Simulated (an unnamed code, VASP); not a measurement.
## SnSe: VASP beside the unnamed code

File POSCAR:

```
SnSe
1.0
    0.0000000000      3.0100000000      3.0100000000
    2.8294000000      0.0000000000      3.0100000000
    2.8294000000      3.0100000000      0.0000000000
Sn Se
1 1
Direct
    0.0000000000      0.0000000000      0.0000000000
    0.5000000000      0.5000000000      0.5000000000
```

The input INCAR.step1:

```
SYSTEM = SnSe
PREC = Accurate
ENCUT = 520
ISMEAR = 0
SIGMA = 0.05
LREAL = .False.
LASPH = .True.
NELM = 80
NBANDS = 17
GGA = PE
ALGO = Normal
EDIFF = 1E-4
LWAVE = .True.
LCHARG = .False.
```

File INCAR.step2:

```
SYSTEM = SnSe
PREC = Accurate
ENCUT = 520
EDIFF = 1E-7
ISMEAR = 0
SIGMA = 0.05
LREAL = .False.
LASPH = .True.
NELM = 80
ALGO = Normal
ISIF = 2
LWAVE = .False.
LCHARG = .False.
METAGGA = R2SCAN
LMIXTAU = .True.
NBANDS = 17
ISTART = 1
```

Contents of KPOINTS:

```
regular mesh
0
Gamma
  10 10 10
  0 0 0
```

Input for the unnamed code:

```yaml
crystal:
  lattice:
    - [0.0, 3.01, 3.01]
    - [2.8294, 0.0, 3.01]
    - [2.8294, 3.01, 0.0]
  atoms:
    - { symbol: Sn, position: [0.0, 0.0, 0.0] }
    - { symbol: Se, position: [0.5, 0.5, 0.5] }
basis:
  ecutwfc: 500
kpoints:
  mp_grid: { grid: [10, 10, 10] }
hamiltonian:
  xc: r2scan
scf:
  occupations: { method: gaussian, width: 0.05 }
output:
  forces: true
  stress: true
  eigenvalues: true
  write_density: true
  write_potential: true
  elf: true
  volumetric_format: npy
```

Change from the starting cell: strain -0.0600 x Voigt [1, 0, 0, 0, 0, 0], atoms carried along.

Alike in both runs: task single point; functional r2SCAN; k mesh 10 × 10 × 10; occupations gaussian, width 0.05 eV; no spin polarisation.

```csv
,VASP,unnamed code
version,VASP 6.6.1,unnamed code
potentials or method,"VASP PAW PBE potentials, release 64 (Sn_d, Se)","scalar-relativistic, plane waves, PAW"
plane-wave cutoff (eV),520,500
valence electrons in the cell,20,30
```

VASP gave:

- gap on the k mesh at the Fermi level (eV): 0.40
- least direct gap on the mesh (eV): 0.48
- pressure (GPa): 4.4
- traceless stress, the component that is largest in VASP (GPa): 7.33

**Question.** Which values does the unnamed code return?

**Answer.** gap on the k mesh at the Fermi level (eV): 0.40; least direct gap on the mesh (eV): 0.49; pressure (GPa): 4.4; traceless stress, the component that is largest in VASP (GPa): 7.31.

VASP's potentials were made for PBE, not for r2SCAN. VASP's potentials hold 20 valence electrons a cell and the unnamed code's 30, so a difference there can come from the potentials and not from the codes.

Time and hardware:

- unnamed code: 17 s of wall time on 1 thread of an Intel Xeon Platinum 8259CL (Skylake/Cascade Lake), started by `dft run input.yaml --threads 1 --pin off --max-ram 2560MiB --backend cpu --events-out ev --progress --plain --runs-dir out`.

Each time is that of a single run on a host shared with other jobs, which can slow it. A run may also have computed things that aren't shown. The unnamed code was a development build.
